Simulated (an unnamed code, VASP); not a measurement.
## Two plane-wave programs on In

File INCAR:

```
SYSTEM = In
PREC     = Accurate       ! precision mode
ENCUT    = 520            ! plane-wave cutoff, eV
EDIFF    = 1E-7           ! SCF threshold, eV
ISMEAR   = -1             ! smearing method
SIGMA    = 0.1            ! smearing width, eV
LREAL    = .FALSE.        ! projectors in reciprocal space
LASPH    = .TRUE.         ! aspherical terms in the spheres
NELM     = 80             ! most SCF steps
ALGO     = Normal         ! electronic algorithm
ISIF     = 2              ! what is computed and relaxed
LWAVE    = .FALSE.        ! write WAVECAR
LCHARG   = .FALSE.        ! write CHGCAR
GGA      = CA             ! functional
NBANDS   = 34             ! bands
```

KPOINTS

```
Automatic mesh
0
G
  12 12 4
  0 0 0
```

The input POSCAR:

```
In
1.0
    3.2284568942      0.0000000000      0.0000000000
   -1.6142284471      2.7959256854      0.0000000000
    0.0000000000      0.0000000000     10.4754131608
In
4
Direct
    0.0000000000      0.0000000000      1.0000000000
    0.0000000000      0.0000000000      0.5000000000
    0.3333333333      0.6666666667      0.2500000000
    0.6666666667      0.3333333333      0.7500000000
```

Input for the unnamed code:

```yaml
crystal:
  lattice:
    - [3.2284568942, 0.0, 0.0]
    - [-1.6142284471, 2.7959256854, 0.0]
    - [0.0, 0.0, 10.4754131608]
  atoms:
    - { symbol: In, position: [0.0, 0.0, 1.0] }
    - { symbol: In, position: [0.0, 0.0, 0.5] }
    - { symbol: In, position: [0.3333333333, 0.6666666667, 0.25] }
    - { symbol: In, position: [0.6666666667, 0.3333333333, 0.75] }
hamiltonian:
  xc: lda
  pseudopotentials:
    kind: paw
    paw:
      In: "pseudopotentials/In.paw"
basis:
  ecutwfc: 420
  fft_grid_basis: typed
kpoints:
  mp_grid: { grid: [12, 12, 4], shift: [0, 0, 0] }
magnetization:
  spin_polarized: false
scf:
  occupations: { method: fermi_dirac, width: 0.1 }
  lower_state_search: "off"
output:
  stress: true
```

Alike in both runs: task single point; functional LDA; k mesh 12 × 12 × 4; occupations fermi-dirac, width 0.1 eV; no spin polarisation.

|  | VASP | unnamed code |
| --- | --- | --- |
| version | VASP 6.6.1 | unnamed code |
| potentials or method | VASP PAW LDA potentials, release 64 (In_d), cutoff 520 eV | plane waves (420 eV) with PAW, scalar-relativistic |
| valence electrons in the cell | 52 | 52 |

|  | VASP | unnamed code | unnamed code less VASP |
| --- | --- | --- | --- |
| pressure (GPa) | 2.3 | 2.3 | -0.04 |
| traceless stress, the component that is largest in VASP (GPa) | 0.10 | 0.10 | -0.001 |

LDA's correlation is that of Perdew and Zunger in VASP and of Perdew and Wang (1992) in the unnamed code.
